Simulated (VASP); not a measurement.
Write the native input for VASP 6.6.1 that does the following.

* Task: single point
* Functional: PBEsol
* Potentials or basis: VASP PAW PBE potentials, release 64 (Ti_sv, Co)
* Cutoff: 520 eV
* k mesh: 12 × 12 × 12
* Occupations: gaussian, width 0.15 eV
* Spin: collinear spin, ferromagnetic start
* Starting moments: [0.3, 0.66, 0.66, 0.66] μB
* Fixed moment: 2.28 μB
* Dipole correction: no
* Further INCAR settings: ALGO = Normal; EDIFF = 1e-06; NBANDS = 32

The structure of TiCo3 lies in POSCAR:

```
TiCo3
1.0
    3.2054594305      0.0000000000      0.0000000000
    0.0000000000      3.2054594305      0.0000000000
    0.0000000000      0.0000000000      3.2054594305
Ti Co
1 3
Direct
    0.0000000000      0.0000000000      0.0000000000
    0.0000000000      0.5000000000      0.5000000000
    0.5000000000      0.0000000000      0.5000000000
    0.5000000000      0.5000000000      0.0000000000
```

One way to write it, as run:

INCAR

```
ALGO = Normal ; EDIFF = 1E-6
ENCUT = 520 ; GGA = PS
ISIF = 2 ; ISMEAR = 0
ISPIN = 2 ; LASPH = True
LCHARG = False ; LMAXMIX = 4
LORBIT = 11 ; LREAL = False
LWAVE = False ; MAGMOM = 0.3 0.66 0.66 0.66
NBANDS = 32 ; NELM = 150
NUPDOWN = 2.28 ; PREC = Accurate
SIGMA = 0.15
```

KPOINTS

```
k-points
0
Gamma
  12 12 12
```

Potentials or basis: VASP PAW PBE potentials, release 64 (Ti_sv, Co).

Run with:

```bash
$ cat potpaw_PBE.64/Ti_sv/POTCAR potpaw_PBE.64/Co/POTCAR > POTCAR
$ mpirun -np 1 vasp_std > vasp.out
```

Results of the run:

The pressure is 133.7 GPa, the net moment is 2.28 μB per cell and the site moments are Ti -0.10; Co +0.78 μB. The valence electrons inside the program's atomic spheres are Ti 11.24; Co 9.19.

Caveat: the cell stands under pressure; the PAW data sets were made with another functional, which shifts forces and pressure a little; the total moment is fixed, so each spin has its own Fermi level and the state may be an excited one.

It took 3.5 min on 1 thread of Oxide Virtual Turin-like Processor, on a shared host, peak memory 0.21 GiB.
